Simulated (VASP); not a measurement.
# Co (P6_3/mmc) in VASP: a series of runs

Aim: see how the results for Co move with the level of theory and the settings. Levels: RPBE+D3(BJ), PBE+D3(BJ), PBE. Tasks: single point.

All numbers are computed with VASP 6.6.1; they aren't measurements. Logs are shortened: lines on timing, memory, paths and dates and some standing lists are left out, and cuts for length are marked.

## 1. The cell of the first run

The structure is hexagonal, space group P6_3/mmc (No. 194). The conventional cell has a = 2.437 Å, b = 2.437 Å, c = 7.979 Å, α = 90.00°, β = 90.00°, γ = 120.00°. Co (site symmetry -6m2) has 12 Co at 2.44 Å within 3.2 Å. Within 3.2 Å of Co (site symmetry -3m) lie 12 Co at 2.44 Å.

## 2. Single point, RPBE+D3(BJ), collinear spin, ferromagnetic start

File INCAR:

```
PREC = Accurate
ENCUT = 690
EDIFF = 1E-6
ISMEAR = -1
SIGMA = 0.05
LREAL = F
LASPH = T
NELM = 200
ALGO = Normal
ISIF = 2
LWAVE = F
LCHARG = F
ISPIN = 2
MAGMOM = 2 2 2 2
LORBIT = 11
LMAXMIX = 4
GGA = RP
IVDW = 12
NBANDS = 46
GGA_COMPAT = F
```

File KPOINTS:

```
Automatic mesh
0
Gamma
  12 12 4
```

File POSCAR:

```
Co
1.0
    2.4371717178      0.0000000000      0.0000000000
   -1.2185858589      2.1106526210      0.0000000000
    0.0000000000      0.0000000000      7.9789199430
Co
4
Direct
    0.6666666667      0.3333333333      0.7500000000
    0.0000000000      0.0000000000      0.5000000000
    0.3333333333      0.6666666667      0.2500000000
    0.0000000000      0.0000000000      0.0000000000
```

Potentials or basis: VASP PAW PBE potentials, release 64 (Co_sv).

Run with:

```bash
$ cat potpaw_PBE.64/Co_sv/POTCAR > POTCAR
$ mpirun -np 1 vasp_std > vasp.out
```

OUTCAR:

```text
PREC = Accurate
   ENCUT = 690
   EDIFF = 1E-6
   ISMEAR = -1
   LREAL = F
   LASPH = T
   NELM = 200
   ISIF = 2
   ISPIN = 2
   LORBIT = 11
   GGA = RP
   IVDW = 12
 IVDW          = 12

 ion  position               nearest neighbor table
   1  0.667  0.333  0.750-   2 2.44   4 2.44   2 2.44   4 2.44   2 2.44   4 2.44
   2  0.000  0.000  0.500-   1 2.44   3 2.44   1 2.44   3 2.44   1 2.44   3 2.44
   3  0.333  0.667  0.250-   2 2.44   4 2.44   2 2.44   4 2.44   2 2.44   4 2.44
   4  0.000  0.000  0.000-   1 2.44   3 2.44   1 2.44   3 2.44   1 2.44   3 2.44

  LATTYP: Found a hexagonal cell.
 ALAT       =     2.4371717178
 C/A-ratio  =     3.2738439744

  Lattice vectors:

 A1 = (   2.4371717178,   0.0000000000,   0.0000000000)
 A2 = (  -1.2185858589,   2.1106526210,   0.0000000000)
 A3 = (   0.0000000000,   0.0000000000,   7.9789199430)

Analysis of symmetry for initial positions (statically):
=====================================================================
 Subroutine PRICEL returns:
 Original cell was already a primitive cell.

 Routine SETGRP: Setting up the symmetry group for a
 hexagonal supercell.

 Subroutine GETGRP returns: Found 24 space group operations
 (whereof 12 operations were pure point group operations)
 out of a pool of 24 trial point group operations.

The static configuration has the point symmetry D_3d.
 The point group associated with its full space group is D_6h.

Analysis of symmetry for dynamics (positions and initial velocities):
=====================================================================
 Subroutine PRICEL returns:
 Original cell was already a primitive cell.

 Routine SETGRP: Setting up the symmetry group for a
 hexagonal supercell.

 Subroutine GETGRP returns: Found 24 space group operations
 (whereof 12 operations were pure point group operations)
 out of a pool of 24 trial point group operations.

The dynamic configuration has the point symmetry D_3d.
 The point group associated with its full space group is D_6h.

Analysis of structural, dynamic, and magnetic symmetry:
=====================================================================
 Subroutine PRICEL returns:
 Original cell was already a primitive cell.

 Routine SETGRP: Setting up the symmetry group for a
 hexagonal supercell.

 Subroutine GETGRP returns: Found 24 space group operations
 (whereof 12 operations were pure point group operations)
 out of a pool of 24 trial point group operations.

The overall configuration has the point symmetry D_3d.
 The point group associated with its full space group is D_6h.

 Subroutine INISYM returns: Found 24 space group operations
 (whereof 12 operations are pure point group operations),
 and found     1 'primitive' translations

----------------------------------------------------------------------------------------

                                     Primitive cell

  volume of cell :      41.0437

  direct lattice vectors                    reciprocal lattice vectors
     2.437171718  0.000000000  0.000000000     0.410311671  0.236893554  0.000000000
    -1.218585859  2.110652621  0.000000000     0.000000000  0.473787107  0.000000000
     0.000000000  0.000000000  7.978919943     0.000000000  0.000000000  0.125330246

  length of vectors
     2.437171718  2.437171718  7.978919943     0.473787107  0.473787107  0.125330246

  position of ions in fractional coordinates (direct lattice)
     0.666666667  0.333333333  0.750000000
     0.000000000  0.000000000  0.500000000
     0.333333333  0.666666667  0.250000000
     0.000000000  0.000000000  0.000000000

  ion indices of the primitive-cell ions
   primitive index   ion index
                 1           1
                 2           2
                 3           3
                 4           4

----------------------------------------------------------------------------------------

 KPOINTS: Automatic mesh

Automatic generation of k-mesh.
 Grid dimensions read from file:
 generate k-points for:   12   12    4

 Generating k-lattice:

[... 44 lines left out ...]
 spin polarized calculation
  energy-cutoff  :      690.00
  volume of cell :       41.04
 maximum number of plane-waves:      1710
 NGX is ok and might be reduce to    24

 number of electron      68.0000089 magnetization       6.4919446

 Free energy of the ion-electron system (eV)
  ---------------------------------------------------
  ext. energy  EPLUGINS =         0.00000000
  ---------------------------------------------------
  free energy    TOTEN  =       -26.19909555 eV

  energy without entropy =      -26.16563778  energy(sigma->0) =      -26.18236667

 E-fermi :  13.1402     XC(G=0): -14.1180

 val. band max:       13.1220986452   @ k =   0.1667   0.0833   0.0000
 cond. band min:      13.1402532897   @ k =   0.2500   0.0833   0.2500
 fundamental gap:      0.0181546445
 Fermi energy:        13.1401664496

 spin component 1

 k-point     1 :       0.0000    0.0000    0.0000
  band No.  band energies     occupation
      1     -83.2469      1.00000
      2     -83.2279      1.00000
      3     -83.1864      1.00000
      4     -83.1672      1.00000
      5     -46.5997      1.00000
      6     -46.4470      1.00000
[... 38 lines left out ...]
     45      35.8373      0.00000
     46      36.8362      0.00000
[... 1086 lines left out ...]
      6     -46.4942      1.00000
[... 38 lines left out ...]
     45      28.2698      0.00000
     46      29.1237      0.00000

 [... further k-points ...]

 spin component 2

 k-point     1 :       0.0000    0.0000    0.0000
  band No.  band energies     occupation
      1     -81.1585      1.00000
      2     -81.1268      1.00000
      3     -81.1167      1.00000
      4     -81.0848      1.00000
      5     -44.5672      1.00000
      6     -44.3733      1.00000
[... 38 lines left out ...]
     45      35.4788      0.00000
     46      36.5096      0.00000
[... 1086 lines left out ...]
      6     -44.4620      1.00000
[... 38 lines left out ...]
     45      28.6327      0.00000
     46      29.5241      0.00000

 [... further k-points ...]

------------------------ aborting loop because EDIFF is reached ----------------------------------------

 Edisp (eV)   -8.93135

 E8    (eV) :    -5.7876

  FORCE on cell =-STRESS in cart. coord.  units (eV):
  Direction    XX          YY          ZZ          XY          YZ          ZX
  --------------------------------------------------------------------------------------
  -------------------------------------------------------------------------------------
  Total      -3.12543    -3.12543    -4.23406     0.00000    -0.00000     0.00000
  in kB    -122.00393  -122.00393  -165.28016     0.00000    -0.00000     0.00000
  external pressure =     -136.43 kB  Pullay stress =        0.00 kB

 VOLUME and BASIS-vectors are now :
 -----------------------------------------------------------------------------
  energy-cutoff  :      690.00
  volume of cell :       41.04
      direct lattice vectors                 reciprocal lattice vectors
     2.437171718  0.000000000  0.000000000     0.410311671  0.236893554  0.000000000
    -1.218585859  2.110652621  0.000000000     0.000000000  0.473787107  0.000000000
     0.000000000  0.000000000  7.978919943     0.000000000  0.000000000  0.125330246

 POSITION                                       TOTAL-FORCE (eV/Angst)
 -----------------------------------------------------------------------------------
      1.21859      0.70355      5.98419         0.000000     -0.000000     -0.000000
      0.00000      0.00000      3.98946         0.000000      0.000000      0.000000
     -0.00000      1.40710      1.99473        -0.000000      0.000000      0.000000
      0.00000      0.00000      0.00000         0.000000      0.000000      0.000000
 -----------------------------------------------------------------------------------
    total drift:                               -0.000000      0.000000      0.000000

  FREE ENERGIE OF THE ION-ELECTRON SYSTEM (eV)
  ---------------------------------------------------
  free  energy   TOTEN  =       -35.1304479253 eV

  energy  without entropy=      -35.0969901526  energy(sigma->0) =      -35.11371904

 total charge

# of ion       s       p       d       tot
------------------------------------------
    1        2.257   6.140   6.698  15.095
    2        2.257   6.138   6.706  15.101
    3        2.257   6.140   6.698  15.095
    4        2.257   6.138   6.706  15.101
--------------------------------------------------
tot          9.028  24.556  26.808  60.392

 magnetization (x)

# of ion       s       p       d       tot
------------------------------------------
    1       -0.004  -0.015   1.720   1.702
    2       -0.004  -0.014   1.695   1.677
    3       -0.004  -0.015   1.720   1.702
    4       -0.004  -0.014   1.695   1.677
--------------------------------------------------
tot         -0.016  -0.056   6.831   6.758
```

Wall time 5.1 min (1 thread of AMD EPYC 9R45 (Zen 5), shared host); peak memory 0.33 GiB.

Results:

| Quantity | Value |
| --- | --- |
| Free energy | -35.1304 eV |
| Pressure | -13.6 GPa |
| Net moment | 6.49 μB per cell |
| Site moments | Co +1.70, +1.68 (each value once) μB |
| Valence electrons inside the program's atomic spheres | Co 15.10 |
| Dispersion energy per atom | -2.233 eV |

Caveat: the cell stands under tension; the dispersion term is far too large for a dense solid, which distorts pressure and volume; the PAW data sets were made with another functional, which shifts forces and pressure a little.

## 3. Single point, PBE+D3(BJ), collinear spin, ferromagnetic start

This run uses another cell than the first one, of 10.60 Å³/atom.

File INCAR:

```
ALGO = Normal
EDIFF = 1E-6
ENCUT = 600
GGA = PE
GGA_COMPAT = F
ISIF = 2
ISMEAR = -1
ISPIN = 2
IVDW = 12
LASPH = T
LCHARG = F
LMAXMIX = 4
LORBIT = 11
LREAL = F
LWAVE = F
MAGMOM = 2 2 2 2
NBANDS = 30
NELM = 200
PREC = Accurate
SIGMA = 0.05
```

File KPOINTS:

```
k-points
0
Gamma
  12 12 4
```

File POSCAR:

```
Co
1.0
    2.4736137717      0.0000000000      0.0000000000
   -1.2368068859      2.1422123655      0.0000000000
    0.0000000000      0.0000000000      7.9997887057
Co
4
Direct
    0.6666666667      0.3333333333      0.7500000000
    0.0000000000      0.0000000000      0.5000000000
    0.3333333333      0.6666666667      0.2500000000
    0.0000000000      0.0000000000      0.0000000000
```

Potentials or basis: VASP PAW PBE potentials, release 64 (Co).

Run with:

```bash
$ cat potpaw_PBE.64/Co/POTCAR > POTCAR
$ mpirun -np 1 vasp_std > vasp.out
```

It took 4.7 min on 1 thread of Oxide Virtual Turin-like, shared host; peak memory 0.24 GiB.

The run converged. Its results:

| Item | Value |
| --- | --- |
| Free energy | -29.8192 eV |
| Pressure | -1.1 GPa |
| Net moment | 6.54 μB per cell |
| Site moments | Co +1.66, +1.64 (each value once) μB |
| Valence electrons inside the program's atomic spheres | Co 8.32 |
| Dispersion energy per atom | -0.427 eV |

Stress tensor (GPa, compression positive):
```
-1.04  0.00  0.00
 0.00 -1.04  0.00
 0.00  0.00 -1.11
```

Levels at points of the mesh, in eV from the Fermi level:
Spin up:
| k point | band 18 | band 19 | band 20 | band 21 | band 22 | band 23 | band 24 | band 25 | band 26 | band 27 |
| --- | --- | --- | --- | --- | --- | --- | --- | --- | --- | --- |
| (0.00, 0.00, 0.00) | -1.52 | -1.52 | -1.18 | -1.18 | -0.77 | -0.77 | -0.16 | 6.51 | 15.23 | 15.24 |
| (0.50, 0.00, 0.00) | -0.56 | -0.53 | -0.51 | 0.25 | 1.38 | 2.50 | 3.14 | 7.10 | 7.12 | 10.59 |
| (0.00, 0.00, 0.50) | -1.67 | -1.67 | -1.67 | -0.95 | -0.95 | -0.95 | -0.95 | 9.58 | 9.58 | 21.35 |
| (0.50, 0.00, 0.50) | -0.71 | -0.57 | -0.57 | 1.25 | 1.25 | 2.83 | 2.83 | 7.46 | 7.46 | 9.45 |
Spin down:
```tsv
k point	band 10	band 11	band 12	band 13	band 14	band 15	band 16	band 17	band 18	band 19
(0.00, 0.00, 0.00)	-1.17	-1.08	-0.85	-0.85	-0.81	-0.81	-0.19	0.04	0.04	0.39
(0.50, 0.00, 0.00)	-1.21	-0.78	-0.13	-0.09	0.51	1.19	1.23	1.25	1.26	1.33
(0.00, 0.00, 0.50)	-1.07	-1.07	-1.07	-0.97	-0.97	-0.97	-0.97	0.23	0.23	0.23
(0.50, 0.00, 0.50)	-0.91	-0.86	-0.86	-0.23	-0.23	0.84	0.84	1.21	1.21	1.32
```

## 4. Single point, PBE, collinear spin, ferromagnetic start

This run uses another cell than the first one, of 10.69 Å³/atom.

File INCAR:

```
PREC     = Accurate       # precision mode
ENCUT    = 600            # plane-wave cutoff, eV
EDIFF    = 1E-6           # SCF threshold, eV
ISMEAR   = 0              # smearing method
SIGMA    = 0.015          # smearing width, eV
LREAL    = False          # projectors in reciprocal space
LASPH    = True           # aspherical terms in the spheres
NELM     = 200            # most SCF steps
ALGO     = Normal         # electronic algorithm
ISIF     = 2              # what is computed and relaxed
LWAVE    = False          # write WAVECAR
LCHARG   = False          # write CHGCAR
ISPIN    = 2              # spin polarisation
MAGMOM   = 2 2 2 2        # initial moments
LORBIT   = 11             # projections on sites
LMAXMIX  = 4              # l up to which the mixer works
GGA      = PE             # functional
NBANDS   = 30             # bands
GGA_COMPAT= False
```

File KPOINTS:

```
Automatic mesh
0
Gamma
  12 12 4
```

File POSCAR:

```
Co
1.0
    2.4705617809      0.0000000000      0.0000000000
   -1.2352808905      2.1395692639      0.0000000000
    0.0000000000      0.0000000000      8.0882338000
Co
4
Direct
    0.6666666667      0.3333333333      0.7500000000
    0.0000000000      0.0000000000      0.5000000000
    0.3333333333      0.6666666667      0.2500000000
    0.0000000000      0.0000000000      0.0000000000
```

Run with:

```bash
$ cat potpaw_PBE.64/Co/POTCAR > POTCAR
$ mpirun -np 1 vasp_std > vasp.out
```

Wall time 5.3 min (1 thread of Oxide Virtual Turin-like, shared host); peak memory 0.23 GiB.

It converged, with:

- Free energy: -28.0996 eV
- Pressure: 3.7 GPa
- Net moment: 6.58 μB per cell
- Site moments: Co +1.67, +1.65 (each value once) μB
- Valence electrons inside the program's atomic spheres: Co 8.30

Stress tensor (GPa, compression positive):
```
5.13 0.00 0.00
0.00 5.13 0.00
0.00 0.00 0.77
```

Levels at points of the mesh, in eV from the Fermi level:
Spin up:
| k point | band 18 | band 19 | band 20 | band 21 | band 22 | band 23 | band 24 | band 25 | band 26 | band 27 |
| --- | --- | --- | --- | --- | --- | --- | --- | --- | --- | --- |
| (0.00, 0.00, 0.00) | -1.52 | -1.52 | -1.20 | -1.20 | -0.81 | -0.81 | -0.29 | 6.24 | 14.81 | 14.81 |
| (0.50, 0.00, 0.00) | -0.56 | -0.55 | -0.54 | 0.28 | 1.39 | 2.50 | 3.13 | 7.05 | 7.07 | 10.43 |
| (0.00, 0.00, 0.50) | -1.67 | -1.67 | -1.67 | -0.98 | -0.98 | -0.98 | -0.98 | 9.25 | 9.25 | 20.89 |
| (0.50, 0.00, 0.50) | -0.69 | -0.57 | -0.57 | 1.25 | 1.25 | 2.82 | 2.82 | 7.40 | 7.40 | 9.35 |
Spin down:
```
           k point  band 10  band 11  band 12  band 13  band 14  band 15  band 16  band 17  band 18  band 19
(0.00, 0.00, 0.00)    -1.13    -1.13    -0.84    -0.84    -0.80    -0.80    -0.33     0.07     0.07     0.42
(0.50, 0.00, 0.00)    -1.13    -0.81    -0.09    -0.05     0.52     1.21     1.23     1.24     1.27     1.31
(0.00, 0.00, 0.50)    -1.04    -1.04    -1.04    -0.94    -0.94    -0.94    -0.94     0.25     0.25     0.25
(0.50, 0.00, 0.50)    -0.85    -0.84    -0.84    -0.24    -0.24     0.83     0.83     1.23     1.23     1.33
```

Caveat: the cell stands under pressure.

## 5. Single point, PBE, collinear spin, ferromagnetic start

This run uses another cell than the first one, of 10.69 Å³/atom.

File INCAR:

```
PREC     = Accurate       # precision mode
ENCUT    = 600            # plane-wave cutoff, eV
EDIFF    = 1E-6           # SCF threshold, eV
ISMEAR   = 0              # smearing method
SIGMA    = 0.016          # smearing width, eV
LREAL    = F              # projectors in reciprocal space
LASPH    = T              # aspherical terms in the spheres
NELM     = 200            # most SCF steps
ALGO     = Normal         # electronic algorithm
ISIF     = 2              # what is computed and relaxed
LWAVE    = F              # write WAVECAR
LCHARG   = T              # write CHGCAR
ISPIN    = 2              # spin polarisation
MAGMOM   = 2 2 2 2        # initial moments
LORBIT   = 11             # projections on sites
LMAXMIX  = 4              # l up to which the mixer works
GGA      = PE             # functional
LELF     = T              # ELF
LVHAR    = T            
NBANDS   = 30             # bands
GGA_COMPAT= F
```

KPOINTS is that of step 4.

POSCAR is that of step 4.

Run with:

```bash
$ cat potpaw_PBE.64/Co/POTCAR > POTCAR
$ mpirun -np 1 vasp_std > vasp.out
```

It took 4.6 min on 1 thread of Oxide Virtual Turin-like, shared host; peak memory 0.24 GiB.

It converged, with:

| Quantity | Value |
| --- | --- |
| Free energy | -28.0996 eV |
| Pressure | 3.7 GPa |
| Net moment | 6.58 μB per cell |
| Site moments | Co +1.67, +1.65 (each value once) μB |
| Valence electrons inside the program's atomic spheres | Co 8.30 |

Stress tensor (GPa, compression positive):
```
5.13 0.00 0.00
0.00 5.13 0.00
0.00 0.00 0.77
```

Levels at points of the mesh, in eV from the Fermi level:
Spin up:
```tsv
k point	band 18	band 19	band 20	band 21	band 22	band 23	band 24	band 25	band 26	band 27
(0.00, 0.00, 0.00)	-1.52	-1.52	-1.20	-1.20	-0.81	-0.81	-0.29	6.24	14.81	14.81
(0.50, 0.00, 0.00)	-0.56	-0.55	-0.54	0.28	1.39	2.50	3.13	7.05	7.07	10.43
(0.00, 0.00, 0.50)	-1.67	-1.67	-1.67	-0.98	-0.98	-0.98	-0.98	9.25	9.25	20.89
(0.50, 0.00, 0.50)	-0.69	-0.57	-0.57	1.25	1.25	2.82	2.82	7.40	7.40	9.35
```
Spin down:
```csv
k point,band 12,band 13,band 14,band 15,band 16,band 17
"(0.00, 0.00, 0.00)",-0.84,-0.84,-0.80,-0.80,-0.33,0.07
"(0.50, 0.00, 0.00)",-0.09,-0.05,0.52,1.21,1.23,1.24
"(0.00, 0.00, 0.50)",-1.04,-0.94,-0.94,-0.94,-0.94,0.25
"(0.50, 0.00, 0.50)",-0.84,-0.24,-0.24,0.83,0.83,1.23
```

Caveat: the cell stands under pressure.

## 6. The runs side by side

```csv
level,potentials or basis,cell,cutoff (eV),smearing,gap on the mesh (eV),pressure (GPa),moment (μB)
RPBE+D3(BJ),"VASP PAW PBE potentials, release 64 (Co_sv)","a = 2.437, b = 2.437, c = 7.979 Å, angles 90.0, 90.0, 120.0°, 4 atoms",690,fermi-dirac 0.05 eV,none,-13.6,6.49
PBE+D3(BJ),"VASP PAW PBE potentials, release 64 (Co)","a = 2.474, b = 2.474, c = 8.000 Å, angles 90.0, 90.0, 120.0°, 4 atoms",600,fermi-dirac 0.05 eV,none,-1.1,6.54
PBE,"VASP PAW PBE potentials, release 64 (Co)","a = 2.471, b = 2.471, c = 8.088 Å, angles 90.0, 90.0, 120.0°, 4 atoms",600,gaussian 0.015 eV,none,3.7,6.58
PBE,"VASP PAW PBE potentials, release 64 (Co)","a = 2.471, b = 2.471, c = 8.088 Å, angles 90.0, 90.0, 120.0°, 4 atoms",600,gaussian 0.016 eV,none,3.7,6.58
```

Alike in all rows: task single point; spin collinear, ferromagnetic start; k mesh 12 × 12 × 4.

Caveats: the cell stands under pressure (at least some runs); the cell stands under tension (at least some runs); the dispersion term is far too large for a dense solid, which distorts pressure and volume (at least some runs); the PAW data sets were made with another functional, which shifts forces and pressure a little (at least some runs).

Absolute energies hang on the potentials; compare differences alone.
